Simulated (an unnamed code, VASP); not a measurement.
One calculation of Ir, two programs

POSCAR

```
Ir
1.0
    2.9045393760      0.0000000000      0.0000000000
   -1.4522696880      2.5154048859      0.0000000000
    0.0000000000      0.0000000000      4.0040891810
Ir
2
Direct
    0.6666666667      0.3333333333      0.7500000000
    0.3333333333      0.6666666667      0.2500000000
```

The input INCAR.step1:

```
SYSTEM = Ir
  ALGO = Normal
  EDIFF = 1E-4
  ENCUT = 520
  GGA = PE
  ISMEAR = 0
  LASPH = .True.
  LCHARG = .False.
  LREAL = .False.
  LWAVE = .True.
  NBANDS = 16
  NELM = 60
  PREC = Accurate
  SIGMA = 0.15
```

Contents of INCAR.step2:

```
SYSTEM = Ir
  ALGO = Normal
  EDIFF = 1E-6
  ENCUT = 520
  ISIF = 2
  ISMEAR = 0
  ISTART = 1
  LASPH = .True.
  LCHARG = .False.
  LMIXTAU = .True.
  LREAL = .False.
  LWAVE = .False.
  METAGGA = R2SCAN
  NBANDS = 16
  NELM = 60
  PREC = Accurate
  SIGMA = 0.15
```

Contents of KPOINTS:

```
k-points
0
Gamma
  24 24 12
  0 0 0
```

Input for the unnamed code:

```yaml
crystal:
  lattice:
    - [2.904539376, 0.0, 0.0]
    - [-1.452269688, 2.5154048859, 0.0]
    - [0.0, 0.0, 4.004089181]
  atoms:
    - { symbol: Ir, position: [0.6666666667, 0.3333333333, 0.75] }
    - { symbol: Ir, position: [0.3333333333, 0.6666666667, 0.25] }
basis:
  ecutwfc: 500
kpoints:
  mp_grid: { grid: [24, 24, 12] }
hamiltonian:
  xc: r2scan
scf:
  occupations: { method: gaussian, width: 0.15 }
output:
  forces: true
  stress: true
  eigenvalues: true
```

Alike in both runs: task single point; functional r2SCAN; k mesh 24 × 24 × 12; occupations gaussian, width 0.15 eV; no spin polarisation.

|  | VASP | unnamed code |
| --- | --- | --- |
| version | VASP 6.6.1 | unnamed code |
| potentials or method | VASP PAW PBE potentials, release 64 (Ir) | scalar-relativistic, plane waves, PAW |
| plane-wave cutoff (eV) | 520 | 500 |
| valence electrons in the cell | 18 | 34 |

VASP gave:

```
gap on the k mesh at the Fermi level (eV)                     : none
pressure (GPa)                                                : 4.0
traceless stress, the component that is largest in VASP (GPa) : 28.38
```

Q: Estimate the unnamed code's values.

A: gap on the k mesh at the Fermi level (eV): none; pressure (GPa): 1.6; traceless stress, the component that is largest in VASP (GPa): 27.94.

VASP's potentials were made for PBE, not for r2SCAN. A gap of «none» marks a metal or a gap that the smearing closes. With one functional, cell and mesh, what is left measures potentials, basis and numerics. VASP's potentials hold 18 valence electrons a cell and the unnamed code's 34, so a difference there can come from the potentials and not from the codes.

Spin-orbit coupling is off throughout.

Run times:

|  | unnamed code | VASP |
| --- | --- | --- |
| wall time | 46 s | not given |
| run on | 1 thread | 1 core |
| processor | Arm Neoverse N1 | Intel Xeon 8259CL |
| launch command | `dft run input.yaml --threads 1 --pin off --max-ram 2560MiB --backend cpu --events-out ev --progress --plain --runs-dir out` | `mpirun -np 1 vasp_std > vasp.out` |

Each run was timed once on a host shared with other jobs, which can slow it. A time includes anything else that the run computed. The unnamed code was a development build. These times show the scale of the cost.
